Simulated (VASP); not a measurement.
# In2GeO6 (Fm-3m) in VASP: notebook, part 2 of 2

VASP 6.6.1. The steps go on from the part before.

## 3. Relaxation of cell and atoms, PBE

This run uses another cell than the first one, of 11.20 Å³/atom.

The input, INCAR:

```
ALGO     = Normal         # electronic algorithm
EDIFF    = 1E-7           # SCF threshold, eV
EDIFFG   = -0.01          # ionic threshold
ENCUT    = 600            # plane-wave cutoff, eV
GGA      = PE             # functional
IBRION   = 2              # ionic algorithm
ISIF     = 3              # what is computed and relaxed
ISMEAR   = 0              # smearing method
LASPH    = T              # aspherical terms in the spheres
LCHARG   = F              # write CHGCAR
LREAL    = F              # projectors in reciprocal space
LWAVE    = F              # write WAVECAR
NELM     = 100            # most SCF steps
NSW      = 100            # ionic steps
PREC     = Accurate       # precision mode
SIGMA    = 0.1            # smearing width, eV
```

The input, KPOINTS:

```
k-points
0
Gamma
  10 10 10
```

The input, POSCAR:

```
In2GeO6
1.0
    0.0000000000      3.6942157038      3.6942157038
    3.6942157038      0.0000000000      3.6942157038
    3.6942157038      3.6942157038      0.0000000000
In Ge O
2 1 6
Direct
    0.2500000000      0.2500000000      0.2500000000
    0.7500000000      0.7500000000      0.7500000000
    0.0000000000      0.0000000000      0.0000000000
    0.7502405136      0.2497594864      0.2497594864
    0.2497594864      0.7502405136      0.2497594864
    0.2497594864      0.7502405136      0.7502405136
    0.7502405136      0.2497594864      0.7502405136
    0.2497594864      0.2497594864      0.7502405136
    0.7502405136      0.7502405136      0.2497594864
```

Potentials or basis: VASP PAW PBE potentials, release 64 (In_d, Ge_d, O).

Started as:

```bash
$ cat potpaw_PBE.64/In_d/POTCAR potpaw_PBE.64/Ge_d/POTCAR potpaw_PBE.64/O/POTCAR > POTCAR
$ mpirun -np 1 vasp_std > vasp.out
```

OUTCAR:

```text
EDIFF = 1E-7
   EDIFFG = -0.01
   ENCUT = 600
   GGA = PE
   IBRION = 2
   ISIF = 3
   ISMEAR = 0
   LASPH = T
   LREAL = F
   NELM = 100
   NSW = 100
   PREC = Accurate

 ion  position               nearest neighbor table
   1  0.250  0.250  0.250-   4 2.61   7 2.61   9 2.61   5 2.61   6 2.61   9 2.61   6 2.61   7 2.61
                             8 2.61   4 2.61   5 2.61   8 2.61   3 3.20   3 3.20   3 3.20   3 3.20
   2  0.750  0.750  0.750-   6 2.61   7 2.61   9 2.61   4 2.61   5 2.61   9 2.61   4 2.61   7 2.61
                             8 2.61   5 2.61   6 2.61   8 2.61   3 3.20   3 3.20   3 3.20   3 3.20
   3  0.000  0.000  0.000-   4 1.85   5 1.85   6 1.85   7 1.85   8 1.85   9 1.85   2 3.20   2 3.20
                             1 3.20   2 3.20   2 3.20   1 3.20   1 3.20   1 3.20
   4  0.750  0.250  0.250-   3 1.85   2 2.61   1 2.61   2 2.61   1 2.61
   5  0.250  0.750  0.250-   3 1.85   2 2.61   1 2.61   2 2.61   1 2.61
   6  0.250  0.750  0.750-   3 1.85   2 2.61   2 2.61   1 2.61   1 2.61
   7  0.750  0.250  0.750-   3 1.85   2 2.61   2 2.61   1 2.61   1 2.61
   8  0.250  0.250  0.750-   3 1.85   2 2.61   1 2.61   2 2.61   1 2.61
   9  0.750  0.750  0.250-   3 1.85   2 2.61   2 2.61   1 2.61   1 2.61

  LATTYP: Found a face centered cubic cell.
 ALAT       =     7.3884314076

  Lattice vectors:

 A1 = (   0.0000000000,   3.6942157038,   3.6942157038)
 A2 = (   3.6942157038,   0.0000000000,   3.6942157038)
 A3 = (   3.6942157038,   3.6942157038,   0.0000000000)

Analysis of symmetry for initial positions (statically):
=====================================================================
 Subroutine PRICEL returns:
 Original cell was already a primitive cell.

 Routine SETGRP: Setting up the symmetry group for a
 face centered cubic supercell.

 Subroutine GETGRP returns: Found 48 space group operations
 (whereof 48 operations were pure point group operations)
 out of a pool of 48 trial point group operations.

The static configuration has the point symmetry O_h .

Analysis of symmetry for dynamics (positions and initial velocities):
=====================================================================
 Subroutine PRICEL returns:
 Original cell was already a primitive cell.

 Routine SETGRP: Setting up the symmetry group for a
 face centered cubic supercell.

 Subroutine GETGRP returns: Found 48 space group operations
 (whereof 48 operations were pure point group operations)
 out of a pool of 48 trial point group operations.

The dynamic configuration has the point symmetry O_h .

 Subroutine INISYM returns: Found 48 space group operations
 (whereof 48 operations are pure point group operations),
 and found     1 'primitive' translations

----------------------------------------------------------------------------------------

                                     Primitive cell

  volume of cell :     100.8316

  direct lattice vectors                    reciprocal lattice vectors
     0.000000000  3.694215704  3.694215704    -0.135346726  0.135346726  0.135346726
     3.694215704  0.000000000  3.694215704     0.135346726 -0.135346726  0.135346726
     3.694215704  3.694215704  0.000000000     0.135346726  0.135346726 -0.135346726

  length of vectors
     5.224409951  5.224409951  5.224409951     0.234427406  0.234427406  0.234427406

  position of ions in fractional coordinates (direct lattice)
     0.250000000  0.250000000  0.250000000
[... 76 lines left out ...]
   total plane-waves  NPLWV =  74088
   dimension x,y,z NGX =    42 NGY =   42 NGZ =   42
   dimension x,y,z NGXF=    84 NGYF=   84 NGZF=   84
   ions per type =               2   1   6
   NGX,Y,Z   is equivalent  to a cutoff of  13.36, 13.36, 13.36 a.u.
   NGXF,Y,Z  is equivalent  to a cutoff of  26.73, 26.73, 26.73 a.u.
 SYSTEM =  unknown system
   PREC   = accura    normal or accurate (medium, high low for compatibility)
   ISTART =      0    job   : 0-new  1-cont  2-samecut
   ICHARG =      2    charge: 1-file 2-atom 10-const
   ISPIN  =      1    spin polarized calculation?
   LNONCOLLINEAR =      F non collinear calculations
   LSORBIT =      F    spin-orbit coupling
   LASPH  =      T    aspherical Exc in radial PAW
   ENCUT  =  600.0 eV  44.10 Ry    6.64 a.u.  10.43 10.43 10.43*2*pi/ulx,y,z
   NELM   =    100;   NELMIN=  2; NELMDL= -5     # of ELM steps
   EDIFF  = 0.1E-06   stopping-criterion for ELM
   LREAL  =      F    real-space projection
   EDIFFG = -.1E-01   stopping-criterion for IOM
   NSW    =    100    number of steps for IOM
   IBRION =      2    ionic relax: 0-MD 1-quasi-New 2-CG
   NFREE  =      1    steps in history (QN), initial steepest desc. (CG)
   ISIF   =      3    stress and relaxation
   ISYM   =      2    0-nonsym 1-usesym 2-fastsym
   POTIM  = 0.5000    time-step for ionic-motion
   TEBEG  =    0.0;   TEEND  =   0.0 temperature during run
   PSTRESS=    0.0 pullay stress
   NELECT =      76.0000    total number of electrons
   NUPDOWN=      -1.0000    fix difference up-down
   EMIN   =  10.00;   EMAX   =-10.00  energy-range for DOS
   EFERMI =   0.00;   METHOD = LEGACY
   ISMEAR =     0;   SIGMA  =   0.10  broadening in eV -4-tet -1-fermi 0-gaus
   EFERMI_NEDOS =   21; number of points for ismear=-14 and -15
   IALGO  =     38    algorithm
   IMIX   =      4    mixing-type and parameters
     AMIX     =   0.40;   BMIX     =  1.00
     AMIX_MAG =   1.60;   BMIX_MAG =  1.00
  volume/ion in A,a.u.               =      11.20        75.61
  Fermi-wavevector in a.u.,A,eV,Ry     =   1.489866  2.815438 30.200848  2.219700
  Thomas-Fermi vector in A             =   2.602720
   LORBIT       =      0    0 simple, 1 ext, 2 COOP (PROOUT), +10 PAW based schemes
   GGA     = PE    functional components
   LHFCALC =     F    Hartree Fock is set to
   AEXX    =    0.0000 exact exchange contribution
   IVDW    =     0    specifies the selected vdW correction
   LEPSILON=     F    determine dielectric tensor
   LRPA    =     F    only Hartree local field effects (RPA)
 conjugate gradient relaxation of ions
 non-spin polarized calculation
 Gauss-broadening in eV      SIGMA  =   0.10
  energy-cutoff  :      600.00
  volume of cell :      100.83
 maximum number of plane-waves:      3395
 NGX is ok and might be reduce to    42

--------------------------------------- Ionic step        1  -------------------------------------------

 number of electron      76.0000035 magnetization

 Free energy of the ion-electron system (eV)
  ---------------------------------------------------
  ext. energy  EPLUGINS =         0.00000000
  ---------------------------------------------------
  free energy    TOTEN  =       -43.96606349 eV

  energy without entropy =      -43.90683506  energy(sigma->0) =      -43.93644928

------------------------ aborting loop because EDIFF is reached ----------------------------------------

  FORCE on cell =-STRESS in cart. coord.  units (eV):
  Direction    XX          YY          ZZ          XY          YZ          ZX
  --------------------------------------------------------------------------------------
  -------------------------------------------------------------------------------------
  Total        0.2480208      0.2480208      0.2480208     -0.0000000      0.0000000     -0.0000000
  in kB        3.9409598      3.9409598      3.9409598     -0.0000000      0.0000000     -0.0000000
  external PRESSURE =       3.9409598 kB  Pullay stress =       0.0000000 kB
[... 159 lines left out ...]
--------------------------------------- Ionic step        5  -------------------------------------------

 number of electron      76.0000037 magnetization

 Free energy of the ion-electron system (eV)
  ---------------------------------------------------
  ext. energy  EPLUGINS =         0.00000000
  ---------------------------------------------------
  free energy    TOTEN  =       -43.96640002 eV

  energy without entropy =      -43.90704852  energy(sigma->0) =      -43.93672427

 E-fermi :   5.4375     XC(G=0): -11.6515

 val. band max:        5.4371206315   @ k =   0.4000   0.4000   0.0000
 cond. band min:       5.4431709953   @ k =  -0.3000   0.3000   0.0000
 fundamental gap:      0.0060503638
 Fermi energy:         5.4375295673

 k-point     1 :       0.0000    0.0000    0.0000
  band No.  band energies     occupation
      1     -17.6517      2.00000
      2     -17.6517      2.00000
      3     -17.2955      2.00000
      4     -17.2955      2.00000
      5     -17.2955      2.00000
      6     -13.7949      2.00000
[... 1141 lines left out ...]
     44      13.2853      0.00000
     45      13.5033      0.00000

 [... further k-points ...]

------------------------ aborting loop because EDIFF is reached ----------------------------------------

  FORCE on cell =-STRESS in cart. coord.  units (eV):
  Direction    XX          YY          ZZ          XY          YZ          ZX
  --------------------------------------------------------------------------------------
  -------------------------------------------------------------------------------------
  Total        0.0096703      0.0096703      0.0096703     -0.0000000      0.0000000      0.0000000
  in kB        0.1532812      0.1532812      0.1532812     -0.0000000      0.0000000      0.0000000
  external PRESSURE =       0.1532812 kB  Pullay stress =       0.0000000 kB
[... 24 lines left out ...]
  FREE ENERGIE OF THE ION-ELECTRON SYSTEM (eV)
  ---------------------------------------------------
  free  energy   TOTEN  =       -43.9664000230 eV

  energy  without entropy=      -43.9070485170  energy(sigma->0) =      -43.93672427

 reached required accuracy - stopping structural energy minimisation
```

Run time: 23 min. Hardware: 1 thread of Intel Xeon 6975P-C (Granite Rapids), shared host; peak memory 0.43 GiB.

What came out:

| Quantity | Value |
| --- | --- |
| Free energy | -43.9664 eV |
| Relaxed volume | 11.23 Å³/atom |
| Relaxed cell | a = 5.229 Å, b = 5.229 Å, c = 5.229 Å, α = 60.00°, β = 60.00°, γ = 60.00° |
| Space group after relaxing (to 0.1 Å) | Fm-3m (No. 225) |
| Energy gained by relaxing | 0.0 meV/atom |
| Ionic steps | 5 |
| Pressure after relaxing | 0.0 GPa |
| Band gap on the k mesh | zero (bands 38 and 39 overlap by 0.28 eV) |

Forces on the atoms (eV/Å):
```
In   0.000  0.000  0.000
In   0.000  0.000  0.000
Ge   0.000  0.000  0.000
O   -0.003  0.000  0.000
O    0.000 -0.003  0.000
O    0.003  0.000  0.000
O    0.000  0.003  0.000
O    0.000  0.000 -0.003
O    0.000  0.000  0.003
```

The path:
| step | energy change (eV) | largest force (eV/Å) | pressure (GPa) | volume (Å³) |
| --- | --- | --- | --- | --- |
| 1 | 0.0000 | 0.0286 | 0.39 | 100.83 |
| 2 | 0.0000 | 0.0518 | -0.32 | 101.23 |
| 3 | -0.0003 | 0.0119 | 0.03 | 101.03 |
| 4 | -0.0003 | 0.0111 | 0.05 | 101.03 |
| 5 | -0.0003 | 0.0029 | 0.02 | 101.08 |

Final structure:
```cif
data_structure
_symmetry_space_group_name_H-M 'P 1'
_symmetry_Int_Tables_number 1
_cell_length_a 5.2287
_cell_length_b 5.2287
_cell_length_c 5.2287
_cell_angle_alpha 60.000
_cell_angle_beta 60.000
_cell_angle_gamma 60.000
_cell_volume 101.08
loop_
_atom_site_label
_atom_site_type_symbol
_atom_site_fract_x
_atom_site_fract_y
_atom_site_fract_z
_atom_site_occupancy
In1 In 0.25000 0.25000 0.25000 1
In2 In 0.75000 0.75000 0.75000 1
Ge1 Ge 0.00000 0.00000 0.00000 1
O1 O 0.75021 0.24979 0.24979 1
O2 O 0.24979 0.75021 0.24979 1
O3 O 0.24979 0.75021 0.75021 1
O4 O 0.75021 0.24979 0.75021 1
O5 O 0.24979 0.24979 0.75021 1
O6 O 0.75021 0.75021 0.24979 1
```

Levels at points of the mesh, in eV from the Fermi level:
| k point | band 35 | band 36 | band 37 | band 38 | band 39 | band 40 | band 41 | band 42 |
| --- | --- | --- | --- | --- | --- | --- | --- | --- |
| (0.00, 0.00, 0.00) | -0.46 | -0.46 | 0.02 | 0.02 | 0.23 | 0.23 | 0.23 | 6.70 |
| (0.50, 0.00, 0.00) | -0.36 | -0.30 | -0.30 | 0.07 | 0.07 | 2.17 | 2.34 | 6.42 |
| (0.50, 0.50, 0.00) | -1.39 | -0.45 | -0.45 | 0.00 | 0.29 | 2.88 | 3.11 | 5.06 |

Caveat: spin-orbit coupling is left out, which moves the levels of the heavy elements.

## 4. Single point, PBE

The input, INCAR:

```
ALGO = Normal
EDIFF = 1E-6
ENCUT = 520
GGA = PE
ISIF = 2
ISMEAR = 0
LASPH = T
LCHARG = T
LELF = T
LREAL = F
LVHAR = T
LWAVE = F
NBANDS = 48
NELM = 100
PREC = Accurate
SIGMA = 0.1
```

KPOINTS is that of step 3.

The input, POSCAR:

```
In2GeO6
1.0
    0.0000000000      3.6976038122      3.6976038122
    3.6976038122      0.0000000000      3.6976038122
    3.6976038122      3.6976038122      0.0000000000
In Ge O
2 1 6
Direct
    0.2500000000      0.2500000000      0.2500000000
    0.7500000000      0.7500000000      0.7500000000
    0.0000000000      0.0000000000      0.0000000000
    0.7503686120      0.2496313880      0.2496313880
    0.2496313880      0.7503686120      0.2496313880
    0.2496313880      0.7503686120      0.7503686120
    0.7503686120      0.2496313880      0.7503686120
    0.2496313880      0.2496313880      0.7503686120
    0.7503686120      0.7503686120      0.2496313880
```

Potentials or basis: VASP PAW PBE potentials, release 64 (In_d, Ge_d, O).

Started as:

```bash
$ cat potpaw_PBE.64/In_d/POTCAR potpaw_PBE.64/Ge_d/POTCAR potpaw_PBE.64/O/POTCAR > POTCAR
$ mpirun -np 1 vasp_std > vasp.out
```

OUTCAR:

```text
EDIFF = 1E-6
   ENCUT = 520
   GGA = PE
   ISIF = 2
   ISMEAR = 0
   LASPH = T
   LREAL = F
   NELM = 100
   PREC = Accurate

 ion  position               nearest neighbor table
   1  0.250  0.250  0.250-   4 2.61   7 2.61   9 2.61   5 2.61   6 2.61   9 2.61   6 2.61   7 2.61
                             8 2.61   4 2.61   5 2.61   8 2.61   3 3.20   3 3.20   3 3.20   3 3.20
   2  0.750  0.750  0.750-   6 2.61   7 2.61   9 2.61   4 2.61   5 2.61   9 2.61   4 2.61   7 2.61
                             8 2.61   5 2.61   6 2.61   8 2.61   3 3.20   3 3.20   3 3.20   3 3.20
   3  0.000  0.000  0.000-   4 1.85   5 1.85   6 1.85   7 1.85   8 1.85   9 1.85   2 3.20   2 3.20
                             1 3.20   2 3.20   2 3.20   1 3.20   1 3.20   1 3.20
   4  0.750  0.250  0.250-   3 1.85   2 2.61   1 2.61   2 2.61   1 2.61
   5  0.250  0.750  0.250-   3 1.85   2 2.61   1 2.61   2 2.61   1 2.61
   6  0.250  0.750  0.750-   3 1.85   2 2.61   2 2.61   1 2.61   1 2.61
   7  0.750  0.250  0.750-   3 1.85   2 2.61   2 2.61   1 2.61   1 2.61
   8  0.250  0.250  0.750-   3 1.85   2 2.61   1 2.61   2 2.61   1 2.61
   9  0.750  0.750  0.250-   3 1.85   2 2.61   2 2.61   1 2.61   1 2.61

  LATTYP: Found a face centered cubic cell.
 ALAT       =     7.3952076244

  Lattice vectors:

[... 206 lines left out ...]
      6     -13.8027      2.00000
[... 1213 lines left out ...]
     47      14.6282      0.00000
     48      14.8172      0.00000

 [... further k-points ...]

------------------------ aborting loop because EDIFF is reached ----------------------------------------

  FORCE on cell =-STRESS in cart. coord.  units (eV):
  Direction    XX          YY          ZZ          XY          YZ          ZX
  --------------------------------------------------------------------------------------
  -------------------------------------------------------------------------------------
  Total        0.1190668      0.1190668      0.1190668     -0.0000000     -0.0000000      0.0000000
  in kB        1.8867321      1.8867321      1.8867321     -0.0000000     -0.0000000      0.0000000
  external PRESSURE =       1.8867321 kB  Pullay stress =       0.0000000 kB

 VOLUME and BASIS-vectors are now :
 -----------------------------------------------------------------------------
  energy-cutoff  :      520.00
  volume of cell :      101.11
      direct lattice vectors                 reciprocal lattice vectors
     0.000000000  3.697603812  3.697603812    -0.135222708  0.135222708  0.135222708
     3.697603812  0.000000000  3.697603812     0.135222708 -0.135222708  0.135222708
     3.697603812  3.697603812  0.000000000     0.135222708  0.135222708 -0.135222708

 POSITION                                       TOTAL-FORCE (eV/Angst)
 -----------------------------------------------------------------------------------
      1.84880      1.84880      1.84880         0.000000     -0.000000      0.000000
      5.54641      5.54641      5.54641         0.000000     -0.000000     -0.000000
      0.00000      0.00000      0.00000        -0.000000     -0.000000      0.000000
      1.84608      3.69760      3.69760         0.031072     -0.000000      0.000000
      3.69760      1.84608      3.69760        -0.000000      0.031072      0.000000
      5.54913      3.69760      3.69760        -0.031072     -0.000000      0.000000
      3.69760      5.54913      3.69760        -0.000000     -0.031072      0.000000
      3.69760      3.69760      1.84608        -0.000000     -0.000000      0.031072
      3.69760      3.69760      5.54913        -0.000000     -0.000000     -0.031072
 -----------------------------------------------------------------------------------
    total drift:                               -0.000000     -0.000000      0.000000

  FREE ENERGIE OF THE ION-ELECTRON SYSTEM (eV)
  ---------------------------------------------------
  free  energy   TOTEN  =       -43.9569157556 eV

  energy  without entropy=      -43.8975659795  energy(sigma->0) =      -43.92724087
```

stdout:

```text
POSCAR found type information on POSCAR InGeO
 POSCAR found :  3 types and       9 ions
 scaLAPACK will be used
 LDA part: xc-table for (Slater+PW92), standard interpolation
 POSCAR, INCAR and KPOINTS ok, starting setup
 FFT: planning ... GRIDC
 FFT: planning ... GRID_SOFT
 FFT: planning ... GRID
 WAVECAR not read
 entering main loop
```

Run time: 5.4 min. Hardware: 1 thread of Intel Xeon 6975P-C (Granite Rapids), shared host; peak memory 0.36 GiB.

Results:

```
Free energy            : -43.9569 eV
Pressure               : 0.2 GPa
Largest force          : 0.031 eV/Å
Band gap on the k mesh : zero (bands 38 and 39 overlap by 0.28 eV)
```

Forces in eV/Å, atoms in the order of the input:
```
In   0.000  0.000  0.000
In   0.000  0.000  0.000
Ge   0.000  0.000  0.000
O    0.031  0.000  0.000
O    0.000  0.031  0.000
O   -0.031  0.000  0.000
O    0.000 -0.031  0.000
O    0.000  0.000  0.031
O    0.000  0.000 -0.031
```

Caveat: spin-orbit coupling is left out, which moves the levels of the heavy elements.
